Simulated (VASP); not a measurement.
# C (Fd-3m) in VASP: settings compared

C is run at these levels: PBE, r2SCAN; tasks: relaxation of the atoms, single point.

Everything below comes from runs of VASP 6.6.1. Logs are shortened: lines on timing, memory, paths and dates and some standing lists are left out, and cuts for length are marked.

**1. The cell of the first run**

Symmetry: Fd-3m, No. 227, cubic system. The conventional cell has a = 3.572 Å, b = 3.572 Å, c = 3.572 Å, α = 90.00°, β = 90.00°, γ = 90.00°. C (site symmetry -43m) has 4 C at 1.55 Å within 2.1 Å.

**2. Relaxation of the atoms, PBE**

The input, INCAR:

```
PREC = Accurate ; ENCUT = 520
EDIFF = 1E-7 ; ISMEAR = 0
SIGMA = 0.01 ; LREAL = F
LASPH = T ; NELM = 120
ALGO = Normal ; ISIF = 2
LWAVE = F ; LCHARG = F
GGA = PE ; IBRION = 2
NSW = 100 ; EDIFFG = -0.03
ISYM = 0 ; GGA_COMPAT = F
NELMIN = 4
```

The input, KPOINTS:

```
Automatic mesh
0
Gamma
  6 6 6
  0.5 0.5 0.5
```

The input, POSCAR:

```
C
1.0
    0.0000000000      1.7858109333      1.7858109333
    1.7858109333      0.0000000000      1.7858109333
    1.7858109333      1.7858109333      0.0000000000
C
2
Direct
    0.0000000000      0.0000000000      0.0000000000
    0.2500000000      0.2500000000      0.2500000000
```

Potentials or basis: VASP PAW PBE potentials, release 64 (C).

Launch:

```sh
$ cat potpaw_PBE.64/C/POTCAR > POTCAR
$ mpirun -np 1 vasp_std > vasp.out
```

OUTCAR:

```text
PREC = Accurate
   ENCUT = 520
   EDIFF = 1E-7
   ISMEAR = 0
   LREAL = F
   LASPH = T
   NELM = 120
   ISIF = 2
   GGA = PE
   IBRION = 2
   NSW = 100
   EDIFFG = -0.03
   ISYM = 0
   NELMIN = 4

 ion  position               nearest neighbor table
   1  0.000  0.000  0.000-   2 1.55   2 1.55   2 1.55   2 1.55
   2  0.250  0.250  0.250-   1 1.55   1 1.55   1 1.55   1 1.55

IMPORTANT INFORMATION: All symmetrisations will be switched off!
NOSYMM: (Re-)initialisation of all symmetry stuff for point group C_1.

----------------------------------------------------------------------------------------

                                     Primitive cell

  volume of cell :      11.3903

  direct lattice vectors                    reciprocal lattice vectors
     0.000000000  1.785810933  1.785810933    -0.279984846  0.279984846  0.279984846
     1.785810933  0.000000000  1.785810933     0.279984846 -0.279984846  0.279984846
     1.785810933  1.785810933  0.000000000     0.279984846  0.279984846 -0.279984846

  length of vectors
     2.525518042  2.525518042  2.525518042     0.484947979  0.484947979  0.484947979

  position of ions in fractional coordinates (direct lattice)
     0.000000000  0.000000000  0.000000000
     0.250000000  0.250000000  0.250000000

  ion indices of the primitive-cell ions
   primitive index   ion index
                 1           1
                 2           2

----------------------------------------------------------------------------------------

 KPOINTS: Automatic mesh

Automatic generation of k-mesh.
 Grid dimensions read from file:
 generate k-points for:    6    6    6

 Generating k-lattice:

  Cartesian coordinates                     Fractional coordinates (reciprocal lattice)
    -0.046664141  0.046664141  0.046664141     0.166666667  0.000000000  0.000000000
     0.046664141 -0.046664141  0.046664141     0.000000000  0.166666667  0.000000000
     0.046664141  0.046664141 -0.046664141     0.000000000  0.000000000  0.166666667

  Length of vectors
     0.080824663  0.080824663  0.080824663

  Shift w.r.t. Gamma in fractional coordinates (k-lattice)
     0.500000000  0.500000000  0.500000000

 Subroutine IBZKPT returns following result:
 ===========================================

 Found    432 irreducible k-points:

 Following reciprocal coordinates:
            Coordinates               Weight
  0.083333  0.083333  0.083333      2.000000
  0.083333  0.000000  0.000000      2.000000
  0.000000  0.000000 -0.083333      2.000000
  0.000000  0.083333  0.000000      2.000000
  0.250000  0.083333  0.083333      2.000000
  0.083333  0.250000  0.083333      2.000000
[... 16 lines left out ...]
  0.000000  0.333333 -0.083333      2.000000
  0.333333  0.000000 -0.083333      2.000000
 [... further k-points ...]
   k-points           NKPTS =    432   k-points in BZ     NKDIM =    432   number of bands    NBANDS=      8
   number of dos      NEDOS =    301   number of ions     NIONS =      2
   total plane-waves  NPLWV =   8000
   dimension x,y,z NGX =    20 NGY =   20 NGZ =   20
   dimension x,y,z NGXF=    40 NGYF=   40 NGZF=   40
   ions per type =               2
   NGX,Y,Z   is equivalent  to a cutoff of  13.17, 13.17, 13.17 a.u.
   NGXF,Y,Z  is equivalent  to a cutoff of  26.33, 26.33, 26.33 a.u.
 SYSTEM =  unknown system
   PREC   = accura    normal or accurate (medium, high low for compatibility)
   ISTART =      0    job   : 0-new  1-cont  2-samecut
   ICHARG =      2    charge: 1-file 2-atom 10-const
   ISPIN  =      1    spin polarized calculation?
   LNONCOLLINEAR =      F non collinear calculations
   LSORBIT =      F    spin-orbit coupling
   LASPH  =      T    aspherical Exc in radial PAW
   ENCUT  =  520.0 eV  38.22 Ry    6.18 a.u.   4.70  4.70  4.70*2*pi/ulx,y,z
   NELM   =    120;   NELMIN=  4; NELMDL= -5     # of ELM steps
   EDIFF  = 0.1E-06   stopping-criterion for ELM
   LREAL  =      F    real-space projection
   EDIFFG = -.3E-01   stopping-criterion for IOM
   NSW    =    100    number of steps for IOM
   IBRION =      2    ionic relax: 0-MD 1-quasi-New 2-CG
   NFREE  =      1    steps in history (QN), initial steepest desc. (CG)
   ISIF   =      2    stress and relaxation
   ISYM   =      0    0-nonsym 1-usesym 2-fastsym
   POTIM  = 0.5000    time-step for ionic-motion
   TEBEG  =    0.0;   TEEND  =   0.0 temperature during run
   PSTRESS=    0.0 pullay stress
   NELECT =       8.0000    total number of electrons
   NUPDOWN=      -1.0000    fix difference up-down
   EMIN   =  10.00;   EMAX   =-10.00  energy-range for DOS
   EFERMI =   0.00;   METHOD = LEGACY
   ISMEAR =     0;   SIGMA  =   0.01  broadening in eV -4-tet -1-fermi 0-gaus
   EFERMI_NEDOS =   21; number of points for ismear=-14 and -15
   IALGO  =     38    algorithm
   IMIX   =      4    mixing-type and parameters
     AMIX     =   0.40;   BMIX     =  1.00
     AMIX_MAG =   1.60;   BMIX_MAG =  1.00
  volume/ion in A,a.u.               =       5.70        38.43
  Fermi-wavevector in a.u.,A,eV,Ry     =   1.455211  2.749950 28.812235  2.117640
  Thomas-Fermi vector in A             =   2.572272
   LORBIT       =      0    0 simple, 1 ext, 2 COOP (PROOUT), +10 PAW based schemes
   GGA     = PE    functional components
   LHFCALC =     F    Hartree Fock is set to
   AEXX    =    0.0000 exact exchange contribution
   IVDW    =     0    specifies the selected vdW correction
   LEPSILON=     F    determine dielectric tensor
   LRPA    =     F    only Hartree local field effects (RPA)
 conjugate gradient relaxation of ions
 non-spin polarized calculation
 Gauss-broadening in eV      SIGMA  =   0.01
  energy-cutoff  :      520.00
  volume of cell :       11.39
 maximum number of plane-waves:       316
   NGX =  9   NGY =  9   NGZ =  9

 number of electron       7.9999999 magnetization

 Free energy of the ion-electron system (eV)
  ---------------------------------------------------
  ext. energy  EPLUGINS =         0.00000000
  ---------------------------------------------------
  free energy    TOTEN  =       -18.18582011 eV

  energy without entropy =      -18.18582011  energy(sigma->0) =      -18.18582011

 E-fermi :   9.4734     XC(G=0): -13.2303

 val. band max:        9.3496427158   @ k =   0.0000   0.0000  -0.0833
 cond. band min:      14.2660458957   @ k =   0.4167   0.0833   0.4167
 fundamental gap:      4.9164031800
 Fermi energy:         9.4733514084

 k-point     1 :       0.0833    0.0833    0.0833
  band No.  band energies     occupation
      1     -11.5596      2.00000
      2       8.4486      2.00000
      3       9.3496      2.00000
      4       9.3496      2.00000
      5      15.6703      0.00000
      6      15.6703      0.00000
      7      15.9594      0.00000
      8      23.0771      0.00000

 k-point     2 :       0.0833    0.0000    0.0000
  band No.  band energies     occupation
      1     -11.5596      2.00000
      2       8.4486      2.00000
      3       9.3496      2.00000
      4       9.3496      2.00000
      5      15.6703      0.00000
      6      15.6703      0.00000
      7      15.9594      0.00000
      8      23.0771      0.00000

 k-point     3 :       0.0000    0.0000   -0.0833
  band No.  band energies     occupation
      1     -11.5596      2.00000
      2       8.4486      2.00000
      3       9.3496      2.00000
      4       9.3496      2.00000
      5      15.6703      0.00000
      6      15.6703      0.00000
      7      15.9594      0.00000
      8      23.0771      0.00000

 k-point     4 :       0.0000    0.0833    0.0000
  band No.  band energies     occupation
      1     -11.5596      2.00000
      2       8.4486      2.00000
      3       9.3496      2.00000
      4       9.3496      2.00000
      5      15.6703      0.00000
      6      15.6703      0.00000
      7      15.9594      0.00000
      8      23.0771      0.00000

 k-point     5 :       0.2500    0.0833    0.0833
  band No.  band energies     occupation
      1     -10.5434      2.00000
      2       5.0264      2.00000
      3       6.9995      2.00000
      4       8.7889      2.00000
      5      16.5327      0.00000
      6      17.6534      0.00000
      7      17.7905      0.00000
      8      23.5411      0.00000

 k-point     6 :       0.0833    0.2500    0.0833
  band No.  band energies     occupation
      1     -10.5434      2.00000
      2       5.0264      2.00000
      3       6.9995      2.00000
      4       8.7889      2.00000
      5      16.5327      0.00000
      6      17.6534      0.00000
      7      17.7905      0.00000
      8      23.5411      0.00000

 k-point     7 :       0.0833    0.0833    0.2500
  band No.  band energies     occupation
      1     -10.5434      2.00000
      2       5.0264      2.00000
      3       6.9995      2.00000
      4       8.7889      2.00000
      5      16.5327      0.00000
      6      17.6534      0.00000
      7      17.7905      0.00000
      8      23.5411      0.00000
[... 133 lines left out ...]
 k-point    20 :       0.0833    0.0000   -0.3333
  band No.  band energies     occupation
      1      -8.0804      2.00000
      2      -0.4144      2.00000
      3       6.0793      2.00000
      4       7.3481      2.00000
      5      18.0505      0.00000
      6      18.2352      0.00000
      7      18.9107      0.00000
      8      24.7139      0.00000

 k-point    21 :       0.4167    0.3333    0.3333
  band No.  band energies     occupation
      1      -8.0804      2.00000
      2      -0.4144      2.00000
      3       6.0793      2.00000
      4       7.3481      2.00000
      5      18.0505      0.00000
      6      18.2352      0.00000
      7      18.9107      0.00000
      8      24.7139      0.00000

 k-point    22 :       0.0833   -0.3333    0.0000
  band No.  band energies     occupation
      1      -8.0804      2.00000
      2      -0.4144      2.00000
      3       6.0793      2.00000
      4       7.3481      2.00000
      5      18.0505      0.00000
      6      18.2352      0.00000
      7      18.9107      0.00000
      8      24.7139      0.00000

 k-point    23 :       0.0000    0.3333   -0.0833
  band No.  band energies     occupation
      1      -8.0804      2.00000
      2      -0.4144      2.00000
      3       6.0793      2.00000
      4       7.3481      2.00000
      5      18.0505      0.00000
      6      18.2352      0.00000
      7      18.9107      0.00000
      8      24.7139      0.00000

 k-point    24 :       0.3333    0.0000   -0.0833
  band No.  band energies     occupation
      1      -8.0804      2.00000
      2      -0.4144      2.00000
      3       6.0793      2.00000
      4       7.3481      2.00000
      5      18.0505      0.00000
      6      18.2352      0.00000
      7      18.9107      0.00000
      8      24.7139      0.00000

 [... further k-points ...]

------------------------ aborting loop because EDIFF is reached ----------------------------------------

  FORCE on cell =-STRESS in cart. coord.  units (eV):
  Direction    XX          YY          ZZ          XY          YZ          ZX
  --------------------------------------------------------------------------------------
  -------------------------------------------------------------------------------------
  Total        0.0461453      0.0461453      0.0461453     -0.0000004     -0.0000003     -0.0000004
  in kB        6.4908452      6.4908449      6.4908487     -0.0000520     -0.0000474     -0.0000527
  external PRESSURE =       6.4908463 kB  Pullay stress =       0.0000000 kB

 VOLUME and BASIS-vectors are now :
 -----------------------------------------------------------------------------
  energy-cutoff  :      520.00
  volume of cell :       11.39
      direct lattice vectors                 reciprocal lattice vectors
     0.000000000  1.785810933  1.785810933    -0.279984846  0.279984846  0.279984846
     1.785810933  0.000000000  1.785810933     0.279984846 -0.279984846  0.279984846
     1.785810933  1.785810933  0.000000000     0.279984846  0.279984846 -0.279984846

 POSITION                                       TOTAL-FORCE (eV/Angst)
 -----------------------------------------------------------------------------------
      0.00000      0.00000      0.00000        -0.000000     -0.000000     -0.000000
      0.89291      0.89291      0.89291         0.000000      0.000000      0.000000
 -----------------------------------------------------------------------------------
    total drift:                                0.000000      0.000000     -0.000000

  FREE ENERGIE OF THE ION-ELECTRON SYSTEM (eV)
  ---------------------------------------------------
  free  energy   TOTEN  =       -18.1858201095 eV

  energy  without entropy=      -18.1858201095  energy(sigma->0) =      -18.18582011

 reached required accuracy - stopping structural energy minimisation
```

It took 27 s on 1 thread of Intel Xeon (Emerald Rapids), shared host; peak memory 0.14 GiB.

What came out:

```
Free energy             : -18.1858 eV
Pressure after relaxing : 0.6 GPa
Band gap on the k mesh  : 4.92 eV (least direct gap 6.32 eV)
```

Final structure:
```xyz
2
Lattice="0.0000 1.7858 1.7858 1.7858 0.0000 1.7858 1.7858 1.7858 0.0000" Properties=species:S:1:pos:R:3 pbc="T T T"
C     0.0000    0.0000    0.0000
C     0.8929    0.8929    0.8929
```

Caveat: the relaxation stopped at its first step, so nothing moved; a shifted mesh leaves out Γ, where band edges can lie.

[end of part 1 of 2]
